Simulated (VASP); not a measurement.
# Ba3Au (P6_3/mmc) in VASP: further runs

The runs below take Ba3Au through single point, relaxation of cell and atoms, with PBE.

Everything below comes from runs of VASP 6.6.1. Logs are shortened: lines on timing, memory, paths and dates and some standing lists are left out, and cuts for length are marked.

## (1) The cell of the first run

The structure is hexagonal, space group P6_3/mmc (No. 194). Conventional cell: a = 7.265 Å, b = 7.265 Å, c = 5.831 Å, α = 90.00°, β = 90.00°, γ = 120.00°. Ba (site symmetry mm2) has 4 Au at 3.59 to 3.63 Å and 8 Ba at 3.59 to 3.64 Å within 4.7 Å. Within 4.7 Å of Au (site symmetry -6m2) lie 12 Ba at 3.59 to 3.63 Å.

## (2) Single point, PBE

INCAR

```
SYSTEM = Ba3Au
  ALGO = Fast
  EDIFF = 1E-7
  ENCUT = 520
  GGA = PE
  ISIF = 2
  ISMEAR = 0
  LASPH = .TRUE.
  LCHARG = .TRUE.
  LELF = .TRUE.
  LREAL = .FALSE.
  LVHAR = .TRUE.
  LWAVE = .FALSE.
  NBANDS = 51
  NELM = 80
  PREC = Accurate
  SIGMA = 0.1
```

KPOINTS

```
k-points
0
G
  3 3 4
  0 0 0
```

POSCAR

```
Ba3Au
1.0
    7.2651886008      0.0000000000      0.0000000000
   -3.6325943004      6.2918378916      0.0000000000
    0.0000000000      0.0000000000      5.8314348149
Ba Au
6 2
Direct
    0.8330000000      0.6660000000      0.2500000000
    0.1670000000      0.8330000000      0.7500000000
    0.3340000000      0.1670000000      0.2500000000
    0.1670000000      0.3340000000      0.7500000000
    0.8330000000      0.1670000000      0.2500000000
    0.6660000000      0.8330000000      0.7500000000
    0.3333333333      0.6666666667      0.2500000000
    0.6666666667      0.3333333333      0.7500000000
```

Potentials or basis: VASP PAW PBE potentials, release 64 (Ba_sv, Au).

The run is started by

```sh
> cat potpaw_PBE.64/Ba_sv/POTCAR potpaw_PBE.64/Au/POTCAR > POTCAR
> mpirun -np 1 vasp_std > vasp.out
```

OUTCAR:

```text
SYSTEM = Ba3Au
   EDIFF = 1E-7
   ENCUT = 520
   GGA = PE
   ISIF = 2
   ISMEAR = 0
   LASPH = .TRUE.
   LREAL = .FALSE.
   NELM = 80
   PREC = Accurate

 ion  position               nearest neighbor table
   1  0.833  0.666  0.250-   8 3.59   8 3.59   2 3.59   2 3.59   6 3.59   6 3.59   5 3.63   3 3.63
                             7 3.63   7 3.63   5 3.64   3 3.64
   2  0.167  0.833  0.750-   7 3.59   7 3.59   1 3.59   1 3.59   3 3.59   3 3.59   6 3.63   4 3.63
                             8 3.63   8 3.63   6 3.64   4 3.64
   3  0.334  0.167  0.250-   8 3.59   8 3.59   4 3.59   4 3.59   2 3.59   2 3.59   5 3.63   1 3.63
                             7 3.63   7 3.63   5 3.64   1 3.64
   4  0.167  0.334  0.750-   7 3.59   7 3.59   3 3.59   3 3.59   5 3.59   5 3.59   2 3.63   6 3.63
                             8 3.63   8 3.63   2 3.64   6 3.64
   5  0.833  0.167  0.250-   8 3.59   8 3.59   4 3.59   4 3.59   6 3.59   6 3.59   3 3.63   1 3.63
                             7 3.63   7 3.63   3 3.64   1 3.64
   6  0.666  0.833  0.750-   7 3.59   7 3.59   1 3.59   1 3.59   5 3.59   5 3.59   2 3.63   4 3.63
                             8 3.63   8 3.63   2 3.64   4 3.64
   7  0.333  0.667  0.250-   2 3.59   2 3.59   6 3.59   6 3.59   4 3.59   4 3.59   1 3.63   3 3.63
                             5 3.63   5 3.63   1 3.63   3 3.63
   8  0.667  0.333  0.750-   5 3.59   5 3.59   3 3.59   3 3.59   1 3.59   1 3.59   4 3.63   6 3.63
                             2 3.63   2 3.63   4 3.63   6 3.63

  LATTYP: Found a hexagonal cell.
 ALAT       =     7.2651886008
 C/A-ratio  =     0.8026542923

  Lattice vectors:

 A1 = (   7.2651886008,   0.0000000000,   0.0000000000)
 A2 = (  -3.6325943004,   6.2918378916,   0.0000000000)
 A3 = (   0.0000000000,   0.0000000000,   5.8314348149)

Analysis of symmetry for initial positions (statically):
=====================================================================
 Subroutine PRICEL returns:
 Original cell was already a primitive cell.

 Routine SETGRP: Setting up the symmetry group for a
 hexagonal supercell.

 Subroutine GETGRP returns: Found 24 space group operations
 (whereof 12 operations were pure point group operations)
 out of a pool of 24 trial point group operations.

The static configuration has the point symmetry D_3d.
 The point group associated with its full space group is D_6h.

Analysis of symmetry for dynamics (positions and initial velocities):
=====================================================================
 Subroutine PRICEL returns:
 Original cell was already a primitive cell.

 Routine SETGRP: Setting up the symmetry group for a
 hexagonal supercell.

 Subroutine GETGRP returns: Found 24 space group operations
[... 111 lines left out ...]
   NELECT =      82.0000    total number of electrons
   NUPDOWN=      -1.0000    fix difference up-down
   EMIN   =  10.00;   EMAX   =-10.00  energy-range for DOS
   EFERMI =   0.00;   METHOD = LEGACY
   ISMEAR =     0;   SIGMA  =   0.10  broadening in eV -4-tet -1-fermi 0-gaus
   EFERMI_NEDOS =   21; number of points for ismear=-14 and -15
   IALGO  =     68    algorithm
   IMIX   =      4    mixing-type and parameters
     AMIX     =   0.40;   BMIX     =  1.00
     AMIX_MAG =   1.60;   BMIX_MAG =  1.00
  volume/ion in A,a.u.               =      33.32       224.86
  Fermi-wavevector in a.u.,A,eV,Ry     =   1.105129  2.088390 16.616922  1.221309
  Thomas-Fermi vector in A             =   2.241611
   LORBIT       =      0    0 simple, 1 ext, 2 COOP (PROOUT), +10 PAW based schemes
   GGA     = PE    functional components
   LHFCALC =     F    Hartree Fock is set to
   AEXX    =    0.0000 exact exchange contribution
   IVDW    =     0    specifies the selected vdW correction
   LEPSILON=     F    determine dielectric tensor
   LRPA    =     F    only Hartree local field effects (RPA)
 non-spin polarized calculation
 RMM-DIIS sequential band-by-band and
 Gauss-broadening in eV      SIGMA  =   0.10
  energy-cutoff  :      520.00
  volume of cell :      266.56
 maximum number of plane-waves:      7234
 NGX is ok and might be reduce to    54

 number of electron      81.9999993 magnetization

 Free energy of the ion-electron system (eV)
  ---------------------------------------------------
  ext. energy  EPLUGINS =         0.00000000
  ---------------------------------------------------
  free energy    TOTEN  =       -17.47025927 eV

  energy without entropy =      -17.40952345  energy(sigma->0) =      -17.43989136

 E-fermi :   4.5268     XC(G=0):  -9.6083

 val. band max:        4.5084593971   @ k =   0.0000   0.0000   0.0000
 cond. band min:       4.5292306712   @ k =   0.3333   0.0000   0.2500
 fundamental gap:      0.0207712740
 Fermi energy:         4.5267687081

 k-point     1 :       0.0000    0.0000    0.0000
  band No.  band energies     occupation
      1     -24.2902      2.00000
      2     -23.9754      2.00000
      3     -23.9754      2.00000
      4     -23.9458      2.00000
      5     -23.8084      2.00000
      6     -23.8084      2.00000
[... 475 lines left out ...]
     50       5.6079      0.00000
     51       6.3944      0.00000

------------------------ aborting loop because EDIFF is reached ----------------------------------------

  FORCE on cell =-STRESS in cart. coord.  units (eV):
  Direction    XX          YY          ZZ          XY          YZ          ZX
  --------------------------------------------------------------------------------------
  -------------------------------------------------------------------------------------
  Total        9.9722509      9.9722509      8.7545285      0.0000000      0.0000000     -0.0000000
  in kB       59.9382331     59.9382331     52.6191104      0.0000000      0.0000000     -0.0000000
  external PRESSURE =      57.4985256 kB  Pullay stress =       0.0000000 kB

 VOLUME and BASIS-vectors are now :
 -----------------------------------------------------------------------------
  energy-cutoff  :      520.00
  volume of cell :      266.56
      direct lattice vectors                 reciprocal lattice vectors
     7.265188601  0.000000000  0.000000000     0.137642676  0.079468036  0.000000000
    -3.632594300  6.291837892  0.000000000     0.000000000  0.158936072  0.000000000
     0.000000000  0.000000000  5.831434815     0.000000000  0.000000000  0.171484383

 POSITION                                       TOTAL-FORCE (eV/Angst)
 -----------------------------------------------------------------------------------
      3.63259      4.19036      1.45786        -0.000000     -0.880069     -0.000000
     -1.81266      5.24110      4.37358         0.762162     -0.440035      0.000000
      1.81993      1.05074      1.45786         0.762162      0.440035      0.000000
      0.00000      2.10147      4.37358         0.000000      0.880069      0.000000
      5.44526      1.05074      1.45786        -0.762162      0.440035     -0.000000
      1.81266      5.24110      4.37358        -0.762162     -0.440035      0.000000
     -0.00000      4.19456      1.45786        -0.000000     -0.000000      0.000000
      3.63259      2.09728      4.37358        -0.000000     -0.000000      0.000000
 -----------------------------------------------------------------------------------
    total drift:                               -0.000000      0.000000     -0.000000

  FREE ENERGIE OF THE ION-ELECTRON SYSTEM (eV)
  ---------------------------------------------------
  free  energy   TOTEN  =       -17.4702592690 eV

  energy  without entropy=      -17.4095234531  energy(sigma->0) =      -17.43989136
```

OSZICAR:

```text
N       E                     dE             d eps       ncg     rms          rms(c)
DAV:   1     0.624098332957E+03    0.62410E+03   -0.37456E+04   918   0.145E+03
DAV:   2     0.259382696413E+02   -0.59816E+03   -0.57761E+03  1210   0.295E+02
DAV:   3    -0.183686853344E+02   -0.44307E+02   -0.42435E+02  1236   0.715E+01
[... 12 lines left out ...]
RMM:  16    -0.174702574494E+02   -0.26699E-05   -0.25827E-05  1555   0.938E-03    0.252E-03
RMM:  17    -0.174702585293E+02   -0.10799E-05   -0.99200E-06  1428   0.568E-03    0.599E-04
RMM:  18    -0.174702590453E+02   -0.51598E-06   -0.43412E-06  1168   0.318E-03    0.212E-04
RMM:  19    -0.174702591923E+02   -0.14704E-06   -0.13403E-06   929   0.196E-03    0.331E-04
RMM:  20    -0.174702592690E+02   -0.76738E-07   -0.78237E-07   746   0.138E-03
   1 F= -.17470259E+02 E0= -.17439891E+02  d E =-.607358E-01
```

Wall time 2.3 min (1 thread of Intel Xeon 6975P-C (Granite Rapids), shared host); peak memory 0.41 GiB.

Results:

```yaml
Free_energy: -17.4703 eV
Pressure: 5.7 GPa
Largest_force: 0.880 eV/Å
Band_gap_on_the_k_mesh: zero (bands 41 and 42 overlap by 0.33 eV)
```

Forces on the atoms (eV/Å):
```
Ba   0.000 -0.880  0.000
Ba   0.762 -0.440  0.000
Ba   0.762  0.440  0.000
Ba   0.000  0.880  0.000
Ba  -0.762  0.440  0.000
Ba  -0.762 -0.440  0.000
Au   0.000  0.000  0.000
Au   0.000  0.000  0.000
```

Stress tensor (GPa, compression positive):
```
5.99 0.00 0.00
0.00 5.99 0.00
0.00 0.00 5.26
```

Caveat: the cell stands under pressure; spin-orbit coupling is left out, which moves the levels of the heavy elements.

[end of part 1 of 2]

The gap in the log of VASP goes by the Fermi energy; the results here count the filled bands.